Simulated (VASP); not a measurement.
A run of VASP 6.6.1 is set up as follows.

Contents of INCAR:

```
ALGO = Normal
EDIFF = 1E-6
ENCUT = 500
GGA = PE
GGA_COMPAT = False
ISIF = 2
ISMEAR = 0
LASPH = True
LCHARG = False
LREAL = False
LWAVE = False
NBANDS = 42
NELM = 120
PREC = Accurate
SIGMA = 0.1
```

The input KPOINTS:

```
k-points
0
Gamma
  4 4 4
```

Contents of POSCAR:

```
Bi2B
1.0
    0.0000000000      4.5227773588      4.5227773588
    4.5227773588      0.0000000000      4.5227773588
    4.5227773588      4.5227773588      0.0000000000
B Bi
2 4
Direct
    0.0000000000      0.0000000000      0.0000000000
    0.2500000000      0.2500000000      0.2500000000
    0.6250000000      0.6250000000      0.6250000000
    0.1250000000      0.6250000000      0.6250000000
    0.6250000000      0.6250000000      0.1250000000
    0.6250000000      0.1250000000      0.6250000000
```

Potentials or basis: VASP PAW PBE potentials, release 64 (B, Bi_d).

Run with:

```bash
$ cat potpaw_PBE.64/B/POTCAR potpaw_PBE.64/Bi_d/POTCAR > POTCAR
$ mpirun -np 1 vasp_std > vasp.out
```

Problem. Estimate the pressure.

Solution. 0.2 GPa.

Problem. Predict the band gap on the k mesh.

Solution. Zero (bands 33 and 34 overlap by 1.07 eV).

Caveat: spin-orbit coupling is left out, which moves the levels of the heavy elements.

The PBE single point behind this (6 atoms in its input) took 60 s (wall time) on one MPI rank of Intel Xeon (Emerald Rapids). The host was shared, so the time is rough.
